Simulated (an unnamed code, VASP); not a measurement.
AgO in VASP and in the unnamed code

```xyz
4
Lattice="2.4747 2.4747 0.0000 -2.4747 2.4747 0.0000 0.2100 0.2100 4.9493" Properties=species:S:1:pos:R:3 pbc="T T T"
Ag    0.0373    0.0373    0.0013
Ag    0.1423    2.6170    2.4760
O     1.2525    1.2525    1.2360
O    -1.1172    1.3575    3.7107
```

Change from the starting cell: shear of c along a, cell held, atoms relaxed: +6.0 %.

Alike in both runs: functional PBEsol; k mesh 12 × 12 × 8; occupations gaussian, width 0.1 eV; no spin polarisation.

The unnamed code relaxed the structure, and its values are those at the end. VASP's run is a single point on that final structure, the one shown.

|  | VASP | unnamed code |
| --- | --- | --- |
| version | VASP 6.6.1 | unnamed code |
| potentials or method | VASP PAW PBE potentials, release 64 (Ag, O), cutoff 520 eV | scalar-relativistic, plane waves, PAW |
| valence electrons in the cell | 34 | 50 |

The unnamed code gave:

| Property | Result |
| --- | --- |
| gap on the k mesh at the Fermi level (eV) | none |
| pressure (GPa) | -0.5 |
| rms of the force components (eV/Å) | 0.006 |

Q: Which values does VASP return?

A: gap on the k mesh at the Fermi level (eV): none; pressure (GPa): -0.6; rms of the force components (eV/Å): 0.005.

VASP's potentials were made for PBE, not for PBEsol. A gap of «none» marks a metal or a gap that the smearing closes. VASP's potentials hold 34 valence electrons a cell and the unnamed code's 50, so a difference there can come from the potentials and not from the codes. The unnamed code's warnings: stress scf threshold loose.
